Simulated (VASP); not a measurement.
Write the native input for VASP 6.6.1 that does the following.

| Property | Result |
| --- | --- |
| Task | single point |
| Functional | PBE |
| Dispersion | D3(BJ) |
| Potentials or basis | VASP PAW PBE potentials, release 64 (Pb_d, F) |
| Cutoff | 520 eV |
| k mesh | 15 × 15 × 1 |
| Occupations | gaussian, width 0.05 eV |
| Spin | no spin polarisation |
| Dipole correction | yes |
| Further INCAR settings | ALGO = Normal; EDIFF = 1e-06; NBANDS = 21; NELMDL = -8 |

The structure of PbF2 lies in POSCAR:

```
PbF2
1.0
    2.7436041600      0.0000000000      0.0000000000
   -1.3718020800      2.3760309000      0.0000000000
    0.0000000000      0.0000000000     20.3270183438
Pb F
1 2
Direct
    0.0000000000      0.0000000000      0.5000000000
    0.3333333300      0.6666666700      0.5572395396
    0.6666666700      0.3333333300      0.4427604604
```

The input as run:

INCAR

```
SYSTEM = PbF2
PREC = Accurate
ENCUT = 520
EDIFF = 1E-6
ISMEAR = 0
SIGMA = 0.05
LREAL = .False.
LASPH = .True.
NELM = 120
ALGO = Normal
ISIF = 2
LWAVE = .False.
LCHARG = .False.
LDIPOL = .True.
IDIPOL = 3
DIPOL = 0.5 0.5 0.500
GGA = PE
IVDW = 12
NBANDS = 21
GGA_COMPAT = .False.
NELMDL = -8
```

KPOINTS

```
regular mesh
0
Gamma
  15 15 1
  0 0 0
```

Potentials or basis: VASP PAW PBE potentials, release 64 (Pb_d, F).

The run is started by

```console
$ cat potpaw_PBE.64/Pb_d/POTCAR potpaw_PBE.64/F/POTCAR > POTCAR
$ mpirun -np 1 vasp_std > vasp.out
```

It gave:

| Quantity | Value |
| --- | --- |
| Largest force | 16.163 eV/Å |
| Band gap on the k mesh | zero (bands 14 and 15 overlap by 0.11 eV) |
| Dispersion energy per atom | -0.159 eV |

Caveat: spin-orbit coupling is left out, which moves the levels of the heavy elements.

It took 110 s on 1 thread of Intel(R) Xeon(R) Processor (Emerald Rapids), on a shared host, peak memory 0.28 GiB.
